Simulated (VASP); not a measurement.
# BAs (F-43m) in VASP: elastic constants with r2SCAN

Aim: the elastic constants of BAs with r2SCAN.

Everything below comes from runs of VASP 6.6.1. Logs are shortened: lines on timing, memory, paths and dates and some standing lists are left out, and cuts for length are marked.

### 1 The cell of the first run

The structure is cubic, space group F-43m (No. 216). Conventional cell: a = 4.777 Å, b = 4.777 Å, c = 4.777 Å, α = 90.00°, β = 90.00°, γ = 90.00°. Within 2.7 Å of B (site symmetry -43m) lie 4 As at 2.07 Å. As (site symmetry -43m) has 4 B at 2.07 Å within 2.7 Å.

### 2 Elastic constants, r2SCAN

Input file INCAR:

```
SYSTEM = BAs
  PREC = Accurate
  ENCUT = 550
  EDIFF = 1E-8
  ISMEAR = 0
  SIGMA = 0.01
  LREAL = .FALSE.
  LASPH = .TRUE.
  NELM = 120
  ALGO = Normal
  ISIF = 3
  LWAVE = .FALSE.
  LCHARG = .FALSE.
  METAGGA = R2SCAN
  LMIXTAU = .TRUE.
  IBRION = 6
  NFREE = 2
  POTIM = 0.015
  NSW = 1
  GGA_COMPAT = .FALSE.
```

Input file KPOINTS:

```
regular mesh
0
G
  8 8 8
  0 0 0
```

Input file POSCAR:

```
BAs
1.0
    0.0000000000      2.3885000000      2.3885000000
    2.3885000000      0.0000000000      2.3885000000
    2.3885000000      2.3885000000      0.0000000000
B As
1 1
Direct
    0.0000000000      0.0000000000      0.0000000000
    0.2500000000      0.2500000000      0.2500000000
```

Potentials or basis: VASP PAW PBE potentials, release 64 (B, As).

On the command line:

```sh
cat potpaw_PBE.64/B/POTCAR potpaw_PBE.64/As/POTCAR > POTCAR
mpirun -np 1 vasp_std > vasp.out
```

OUTCAR:

```text
SYSTEM = BAs
   PREC = Accurate
   ENCUT = 550
   EDIFF = 1E-8
   ISMEAR = 0
   LREAL = .FALSE.
   LASPH = .TRUE.
   NELM = 120
   ISIF = 3
   METAGGA = R2SCAN
   IBRION = 6
   NFREE = 2
   POTIM = 0.015
   NSW = 1

 ion  position               nearest neighbor table
   1  0.000  0.000  0.000-   2 2.07   2 2.07   2 2.07   2 2.07
   2  0.250  0.250  0.250-   1 2.07   1 2.07   1 2.07   1 2.07

  LATTYP: Found a face centered cubic cell.
 ALAT       =     4.7770000000

  Lattice vectors:

 A1 = (   0.0000000000,   2.3885000000,   2.3885000000)
 A2 = (   2.3885000000,   0.0000000000,   2.3885000000)
 A3 = (   2.3885000000,   2.3885000000,   0.0000000000)

Analysis of symmetry for initial positions (statically):
=====================================================================
 Subroutine PRICEL returns:
 Original cell was already a primitive cell.

 Routine SETGRP: Setting up the symmetry group for a
 face centered cubic supercell.

 Subroutine GETGRP returns: Found 24 space group operations
 (whereof 24 operations were pure point group operations)
 out of a pool of 48 trial point group operations.

The static configuration has the point symmetry T_d .

Analysis of symmetry for dynamics (positions and initial velocities):
=====================================================================
 Subroutine PRICEL returns:
 Original cell was already a primitive cell.

 Routine SETGRP: Setting up the symmetry group for a
 face centered cubic supercell.

 Subroutine GETGRP returns: Found 24 space group operations
 (whereof 24 operations were pure point group operations)
 out of a pool of 48 trial point group operations.

The dynamic configuration has the point symmetry T_d .

 Subroutine INISYM returns: Found 24 space group operations
 (whereof 24 operations are pure point group operations),
 and found     1 'primitive' translations

----------------------------------------------------------------------------------------

                                     Primitive cell

  volume of cell :      27.2525

  direct lattice vectors                    reciprocal lattice vectors
     0.000000000  2.388500000  2.388500000    -0.209336404  0.209336404  0.209336404
     2.388500000  0.000000000  2.388500000     0.209336404 -0.209336404  0.209336404
     2.388500000  2.388500000  0.000000000     0.209336404  0.209336404 -0.209336404

  length of vectors
     3.377849094  3.377849094  3.377849094     0.362581287  0.362581287  0.362581287

  position of ions in fractional coordinates (direct lattice)
     0.000000000  0.000000000  0.000000000
     0.250000000  0.250000000  0.250000000

  ion indices of the primitive-cell ions
   primitive index   ion index
                 1           1
                 2           2

----------------------------------------------------------------------------------------

 KPOINTS: regular mesh

Automatic generation of k-mesh.
 Grid dimensions read from file:
 generate k-points for:    8    8    8

 Generating k-lattice:

  Cartesian coordinates                     Fractional coordinates (reciprocal lattice)
    -0.026167050  0.026167050  0.026167050     0.125000000  0.000000000  0.000000000
     0.026167050 -0.026167050  0.026167050     0.000000000  0.125000000  0.000000000
[... 107 lines left out ...]

  energy without entropy =      -22.25416782  energy(sigma->0) =      -22.25416782

------------------------ aborting loop because EDIFF is reached ----------------------------------------

  FORCE on cell =-STRESS in cart. coord.  units (eV):
  Direction    XX          YY          ZZ          XY          YZ          ZX
  --------------------------------------------------------------------------------------
  -------------------------------------------------------------------------------------
  Total        0.1467416      0.1467416      0.1467416      0.0000000      0.0000000      0.0000000
  in kB        8.6269656      8.6269656      8.6269656      0.0000000      0.0000000      0.0000000
  external PRESSURE =       8.6269656 kB  Pullay stress =       0.0000000 kB
[... 89 lines left out ...]
  FREE ENERGIE OF THE ION-ELECTRON SYSTEM (eV)
  ---------------------------------------------------
  free  energy   TOTEN  =       -22.2462849167 eV

  energy  without entropy=      -22.2462849167  energy(sigma->0) =      -22.24628492

[... ionic steps 4 to 14 ...]

--------------------------------------- Ionic step       15  -------------------------------------------

 number of electron       8.0000000 magnetization

------------------------ aborting loop because EDIFF is reached ----------------------------------------
[... 67 lines left out ...]
--------------------------------------- Ionic step       17  -------------------------------------------

 number of electron       8.0000000 magnetization

 Free energy of the ion-electron system (eV)
  ---------------------------------------------------
  ext. energy  EPLUGINS =         0.00000000
  ---------------------------------------------------
  free energy    TOTEN  =       -22.25223066 eV

  energy without entropy =      -22.25223066  energy(sigma->0) =      -22.25223066

 E-fermi :   6.2330     XC(G=0): -11.1329

 val. band max:        6.1366802573   @ k =   0.0000   0.0000   0.0000
 cond. band min:       7.4038081346   @ k =   0.0000   0.3750   0.3750
 fundamental gap:      1.2671278773
 Fermi energy:         6.2330309300

 k-point     1 :       0.0000    0.0000    0.0000
  band No.  band energies     occupation
      1     -10.1342      2.00000
      2       5.9118      2.00000
      3       6.0254      2.00000
      4       6.1367      2.00000
      5       9.3838      0.00000
      6       9.4681      0.00000
      7       9.5555      0.00000
      8      11.1767      0.00000
[... 243 lines left out ...]
 k-point    24 :      -0.3750    0.2500    0.1250
  band No.  band energies     occupation
      1      -6.4837      2.00000
      2      -2.7606      2.00000
      3       1.2217      2.00000
      4       2.8190      2.00000
      5      10.3691      0.00000
      6      11.1116      0.00000
      7      13.9889      0.00000
      8      15.6606      0.00000

 [... further k-points ...]

------------------------ aborting loop because EDIFF is reached ----------------------------------------

  FORCE on cell =-STRESS in cart. coord.  units (eV):
  Direction    XX          YY          ZZ          XY          YZ          ZX
  --------------------------------------------------------------------------------------
  -------------------------------------------------------------------------------------
  Total        0.1470840      0.1505308      0.1505308      0.0000000      0.1039455      0.0000000
  in kB        8.6470968      8.8497340      8.8497340      0.0000000      6.1109727      0.0000000
  external PRESSURE =       8.7821883 kB  Pullay stress =       0.0000000 kB
[... 17 lines left out ...]
  FREE ENERGIE OF THE ION-ELECTRON SYSTEM (eV)
  ---------------------------------------------------
  free  energy   TOTEN  =       -22.2522306576 eV

  energy  without entropy=      -22.2522306576  energy(sigma->0) =      -22.25223066

 INTERNAL STRAIN TENSORS FROM STRAINED CELLS
 ============================================

 INTERNAL STRAIN TENSOR FOR ION    1 for displacements in x,y,z  (eV/Angst):
          X           Y           Z          XY          YZ          ZX
  --------------------------------------------------------------------------------
  x     0.00000    -0.00000    -0.00000    -0.00000     6.93358     0.00000
  y    -0.00000    -0.00000    -0.00000     0.00000    -0.00000     6.93734
  z    -0.00000     0.00000     0.00000     6.93340    -0.00000     0.00000

 INTERNAL STRAIN TENSORS FROM DISPLACED ATOMS
 ============================================

 INTERNAL STRAIN TENSOR FOR ION    1 for displacements in x,y,z  (eV/Angst):
          X           Y           Z          XY          YZ          ZX
  --------------------------------------------------------------------------------
  x     0.00000     0.00000     0.00000     0.00000     6.92638     0.00000
  y     0.00000     0.00000     0.00000     0.00000     0.00000     6.92638
  z     0.00000     0.00000     0.00000     6.92638     0.00000     0.00000

 INTERNAL STRAIN TENSOR FOR ION    2 for displacements in x,y,z  (eV/Angst):
          X           Y           Z          XY          YZ          ZX
  --------------------------------------------------------------------------------
  x     0.00000    -0.00000    -0.00000     0.00000    -6.92814     0.00000
  y    -0.00000     0.00000    -0.00000     0.00000     0.00000    -6.92814
  z    -0.00000    -0.00000     0.00000    -6.92814     0.00000     0.00000

 Eigenvectors and eigenvalues of the dynamical matrix
 ----------------------------------------------------

   1 f  =   21.105512 THz   132.609845 2PiTHz  704.004115 cm-1    87.285347 meV
             X         Y         Z           dx          dy          dz
      0.000000  0.000000  0.000000     0.000000    0.934826    0.000000
      1.194250  1.194250  1.194250     0.000000   -0.355107    0.000000
[... 21 lines left out ...]
   6 f/i=    0.000003 THz     0.000019 2PiTHz    0.000098 cm-1     0.000012 meV
             X         Y         Z           dx          dy          dz
      0.000000  0.000000  0.000000     0.000000    0.000000   -0.355107
      1.194250  1.194250  1.194250     0.000000    0.000000   -0.934826

--------------------------------------------------------------------------------------------------------

 ELASTIC MODULI CONTR FROM IONIC RELAXATION (kBar)
 Direction    XX          YY          ZZ          XY          YZ          ZX
 --------------------------------------------------------------------------------
 XX          -0.0000     -0.0000     -0.0000     -0.0000      0.0000     -0.0000
 YY          -0.0000     -0.0000     -0.0000     -0.0000     -0.0000      0.0000
 ZZ          -0.0000     -0.0000     -0.0000      0.0000     -0.0000     -0.0000
 XY          -0.0000     -0.0000      0.0000   -163.8363      0.0000      0.0000
 YZ           0.0000     -0.0000     -0.0000      0.0000   -163.8363      0.0000
 ZX          -0.0000      0.0000     -0.0000      0.0000      0.0000   -163.8363
 --------------------------------------------------------------------------------

 TOTAL ELASTIC MODULI (kBar)
 Direction    XX          YY          ZZ          XY          YZ          ZX
 --------------------------------------------------------------------------------
 XX        2936.7639    705.8581    705.8581      0.0000      0.0000      0.0000
 YY         705.8581   2936.7639    705.8581      0.0000      0.0000     -0.0000
 ZZ         705.8581    705.8581   2936.7639      0.0000     -0.0000     -0.0000
 XY           0.0000      0.0000      0.0000   1592.0919      0.0000      0.0000
 YZ           0.0000      0.0000     -0.0000      0.0000   1592.0919      0.0000
 ZX           0.0000     -0.0000     -0.0000      0.0000      0.0000   1592.0919
 --------------------------------------------------------------------------------
```

Wall time 27 min (1 thread of Intel Xeon Platinum 8259CL at 2.50GHz (Skylake/Cascade Lake), shared host); peak memory 0.22 GiB.

What came out:

```yaml
Elastic_constants_C11_C12_C44: 295, 71, 159 GPa
Voigt_bulk_modulus: 146 GPa
Highest_phonon_frequency_at_Γ_LO-TO_splitting_left_out: 704 cm⁻¹
```

Phonon frequencies in cm⁻¹ (negative: imaginary):
```csv
q point,frequencies
"(0.000, 0.000, 0.000)",0 0 0 704 704 704
```

Elastic tensor in Voigt notation (GPa, in the Cartesian axes of the cell as first typed):
```
295  71  71   0   0   0
 71 295  71   0   0   0
 71  71 295   0   0   0
  0   0   0 159   0   0
  0   0   0   0 159   0
  0   0   0   0   0 159
```

Clamped-ion elastic tensor (GPa):
```
295  71  71   0   0   0
 71 295  71   0   0   0
 71  71 295   0   0   0
  0   0   0 176   0   0
  0   0   0   0 176   0
  0   0   0   0   0 176
```

Pressure term: the cell is under a pressure of 0.86 GPa, the mean of the first three numbers on the first "in kB" line of OUTCAR. By the convention of its IBRION = 6 tables, VASP leaves the pressure out of the nine constants of the upper-left block (C11, C12, …, C33). The slopes of stress against strain, which give the moduli and decide stability, include it. So 0.86 GPa was added to those nine, and the others, such as C44, are unchanged. That makes C11 295 GPa in place of 294, and the Voigt bulk modulus 146 GPa in place of 145. The table in the OUTCAR excerpt is as VASP printed it.

Caveat: the PAW data sets were made with another functional, which shifts forces and pressure a little.
